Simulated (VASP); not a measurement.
Set up this calculation in VASP 6.6.1, as the native input.

```yaml
Task: single point
Functional: PBE
Potentials_or_basis: VASP PAW PBE potentials, release 64 (Sc_sv, Al, N)
Cutoff: 600 eV
k_mesh: 4 × 4 × 3
Occupations: gaussian, width 0.2 eV
Spin: no spin polarisation
Dipole_correction: no
Further_INCAR_settings: ALGO = Normal; EDIFF = 1e-06; NBANDS = 26
```

The structure of Sc2AlN2 lies in POSCAR:

```
Sc2AlN2
1.0
    3.0197304330     -0.2492312941     -0.1359065253
    0.4496949505      4.9879589181      0.7150134123
    0.5005011418      2.7840134893      5.8361728655
Sc Al N
2 1 2
Direct
    0.0000000000      0.0000000000      0.0000000000
    0.5000000000      0.0000000000      0.5000000000
    0.5000000000      0.5000000000      0.0000000000
    0.9997809579      0.7985840910      0.7868642257
    0.0002190421      0.2014159090      0.2131357743
```

The cell was generated, and may not be a known phase.

The input as run:

INCAR

```
PREC     = Accurate       # precision mode
ENCUT    = 600            # plane-wave cutoff, eV
EDIFF    = 1E-6           # SCF threshold, eV
ISMEAR   = 0              # smearing method
SIGMA    = 0.2            # smearing width, eV
LREAL    = False          # projectors in reciprocal space
LASPH    = True           # aspherical terms in the spheres
NELM     = 120            # most SCF steps
ALGO     = Normal         # electronic algorithm
ISIF     = 2              # what is computed and relaxed
LWAVE    = False          # write WAVECAR
LCHARG   = True           # write CHGCAR
GGA      = PE             # functional
LELF     = True           # ELF
LVHAR    = True         
NBANDS   = 26             # bands
GGA_COMPAT= False
```

KPOINTS

```
Automatic mesh
0
Gamma
  4 4 3
```

Potentials or basis: VASP PAW PBE potentials, release 64 (Sc_sv, Al, N).

The run is started by

```sh
$ cat potpaw_PBE.64/Sc_sv/POTCAR potpaw_PBE.64/Al/POTCAR potpaw_PBE.64/N/POTCAR > POTCAR
$ mpirun -np 1 vasp_std > vasp.out
```

Results of the run:

The pressure is 0.3 GPa, the largest force is 0.043 eV/Å and the band gap on the k mesh is zero (an odd number of electrons rules out a gap without spin polarisation).

Caveat: the k points lie up to 0.52 Å⁻¹ apart, too coarse for converged energies and pressures of a metal.

Wall time 65 s on 1 thread of Intel Xeon 8481C, with other jobs on the host, peak memory 0.25 GiB.
